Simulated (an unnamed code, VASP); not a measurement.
# SnS2 in VASP and in the unnamed code

INCAR

```
ALGO = Normal
DIPOL = 0.5 0.5 0.500
EDIFF = 1E-6
ENCUT = 400
GGA = PE
GGA_COMPAT = False
IDIPOL = 3
ISIF = 2
ISMEAR = 0
IVDW = 12
LASPH = True
LCHARG = True
LDIPOL = True
LELF = True
LREAL = False
LVACPOTAV = True
LVHAR = True
LWAVE = False
NBANDS = 20
NELM = 120
NELMDL = -8
PREC = Accurate
SIGMA = 0.02
```

KPOINTS

```
k-points
0
Gamma
  9 9 1
```

File POSCAR:

```
SnS2
1.0
    3.5910000000      0.0000000000      0.0000000000
   -1.7955000000      3.1098972250      0.0000000000
    0.0000000000      0.0000000000     31.9155374534
S Sn
2 1
Direct
    0.0000000000      0.0000000000      0.4559292463
    0.6666666667      0.3333333333      0.5440994676
    0.3333333333      0.6666666667      0.5000146862
```

Input for the unnamed code:

```yaml
crystal:
  lattice:
    - [3.591, 0.0, 0.0]
    - [-1.7955, 3.109897225, 0.0]
    - [0.0, 0.0, 31.9155374534]
  atoms:
    - { symbol: S, position: [0.0, 0.0, 0.4559292463] }
    - { symbol: Sn, position: [0.3333333333, 0.6666666667, 0.5000146862] }
    - { symbol: S, position: [0.6666666667, 0.3333333333, 0.5440994676] }
  periodic: [true, true, false]
basis:
  ecutwfc: 420
kpoints:
  mp_grid: { grid: [9, 9, 1] }
hamiltonian:
  xc: pbe
  dispersion: d3bj
scf:
  occupations: { method: gaussian, width: 0.02 }
output:
  forces: true
  stress: true
  eigenvalues: true
```

Alike in both runs: task single point; functional PBE; dispersion D3(BJ); k mesh 9 × 9 × 1; occupations gaussian, width 0.02 eV; no spin polarisation.

|  | VASP | unnamed code |
| --- | --- | --- |
| version | VASP 6.6.1 | unnamed code |
| potentials or method | VASP PAW PBE potentials, release 64 (S, Sn_d), cutoff 400 eV | scalar-relativistic, plane waves, PAW |
| valence electrons in the cell | 26 | 26 |

|  | VASP | unnamed code | unnamed code less VASP |
| --- | --- | --- | --- |
| gap on the k mesh at the Fermi level (eV) | 1.93 | 1.93 | +0.001 |
| least direct gap on the mesh (eV) | 2.14 | 2.14 | 0.000 |
| rms of the force components (eV/Å) | 0.598 | 0.600 | +0.0022 |

The unnamed code's warnings: structure snapped to symmetry.

Time and hardware:

|  | VASP | unnamed code |
| --- | --- | --- |
| wall time | not given | 4.1 s |
| run on | 1 core | 1 thread |
| processor | Intel Xeon 6975P-C (Granite Rapids) | Intel Xeon Platinum 8488C (Sapphire Rapids) |
| launch command | `mpirun -np 1 vasp_std > vasp.out` | `dft run input.yaml --threads 1 --pin off --max-ram 3072MiB --backend cpu --events-out ev --progress --plain --runs-dir out` |

Each run was timed once on a host shared with other jobs, which can slow it. A time includes anything else that the run computed. The unnamed code was a development build.
